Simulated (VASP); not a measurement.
Wanted: the native input for a VASP 6.6.1 run.

```yaml
Task: single point
Functional: PBE
Dispersion: D3(BJ)
Potentials_or_basis: VASP PAW PBE potentials, release 64 (Mo_sv, Se)
Cutoff: 400 eV
k_mesh: 15 × 15 × 1
Occupations: gaussian, width 0.1 eV
Spin: no spin polarisation
Dipole_correction: yes
Further_INCAR_settings: ALGO = Normal; EDIFF = 1e-06; NBANDS = 20; NELMDL = -8
```

The structure of MoSe2 lies in POSCAR:

```
MoSe2
1.0
    3.1800000000      0.0000000000      0.0000000000
   -1.5900000000      2.7539607840      0.0000000000
    0.0000000000      0.0000000000     32.0000000000
Mo Se
1 2
Direct
    0.0000000000      0.0000000000      0.5000000000
    0.3333333333      0.6666666667      0.5519062500
    0.6666666667      0.3333333333      0.4480937500
```

These files were run (other wordings do the same):

INCAR

```
PREC = Accurate ; ENCUT = 400
EDIFF = 1E-6 ; ISMEAR = 0
SIGMA = 0.1 ; LREAL = False
LASPH = True ; NELM = 120
ALGO = Normal ; ISIF = 2
LWAVE = False ; LCHARG = False
LDIPOL = True ; IDIPOL = 3
DIPOL = 0.5 0.5 0.500 ; GGA = PE
IVDW = 12 ; NBANDS = 20
GGA_COMPAT = False ; NELMDL = -8
```

KPOINTS

```
regular mesh
0
Gamma
  15 15 1
```

Potentials or basis: VASP PAW PBE potentials, release 64 (Mo_sv, Se).

The run is started by

```console
$ cat potpaw_PBE.64/Mo_sv/POTCAR potpaw_PBE.64/Se/POTCAR > POTCAR
$ mpirun -np 1 vasp_std > vasp.out
```

Results of the run:

```json
{
  "Largest force": "1.678 eV/Å",
  "Band gap on the k mesh": "zero (bands 13 and 14 overlap by 0.31 eV)",
  "Dispersion energy per atom": "-0.372 eV"
}
```

Wall time 2.8 min on 1 thread of Intel Xeon 8481C, with other jobs on the host, peak memory 0.37 GiB.
